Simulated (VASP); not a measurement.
Write the native input for VASP 6.6.1 that does the following.

* Task: single point
* Functional: PBE
* Dispersion: D3(BJ)
* Potentials or basis: VASP PAW PBE potentials, release 64 (Mg, O, H)
* Cutoff: 520 eV
* k mesh: 6 × 6 × 1
* Occupations: gaussian, width 0.05 eV
* Spin: no spin polarisation
* Dipole correction: yes
* Further INCAR settings: ALGO = Normal; EDIFF = 1e-06; NBANDS = 28; NELMDL = -8

The structure of Mg2HO2 lies in POSCAR:

```
Mg2HO2
1.0
    6.5890342344      0.0000000000      0.0000000000
   -3.2945171172      5.7062710334      0.0000000000
    0.0000000000      0.0000000000     18.0000000000
Mg O H
4 4 2
Direct
    0.1666666667      0.3333333333      0.2222222222
    0.1666666667      0.8333333333      0.2222222222
    0.6666666667      0.3333333333      0.2222222222
    0.6666666667      0.8333333333      0.2222222222
    0.3333333333      0.1666666667      0.2222222222
    0.3333333333      0.6666666667      0.2222222222
    0.8333333333      0.1666666667      0.2222222222
    0.8333333333      0.6666666667      0.2222222222
    0.8069132762      0.8069122061      0.3666666667
    0.6930867238      0.6930877939      0.3666666667
```

These files were run (other wordings do the same):

INCAR

```
PREC = Accurate
ENCUT = 520
EDIFF = 1E-6
ISMEAR = 0
SIGMA = 0.05
LREAL = False
LASPH = True
NELM = 120
ALGO = Normal
ISIF = 2
LWAVE = False
LCHARG = False
LDIPOL = True
IDIPOL = 3
DIPOL = 0.5 0.5 0.251
GGA = PE
IVDW = 12
NBANDS = 28
GGA_COMPAT = False
NELMDL = -8
```

KPOINTS

```
regular mesh
0
Gamma
  6 6 1
```

Potentials or basis: VASP PAW PBE potentials, release 64 (Mg, O, H).

Command:

```bash
$ cat potpaw_PBE.64/Mg/POTCAR potpaw_PBE.64/O/POTCAR potpaw_PBE.64/H/POTCAR > POTCAR
$ mpirun -np 1 vasp_std > vasp.out
```

Results of the run:

```json
{
 "Largest force": "0.170 eV/Å",
 "Band gap on the k mesh": "3.55 eV (least direct gap 3.60 eV)",
 "Dispersion energy per atom": "-0.071 eV"
}
```

It took 9.8 min on 1 thread of Oxide Virtual Turin-like Processor, with other jobs on the host, peak memory 0.79 GiB.
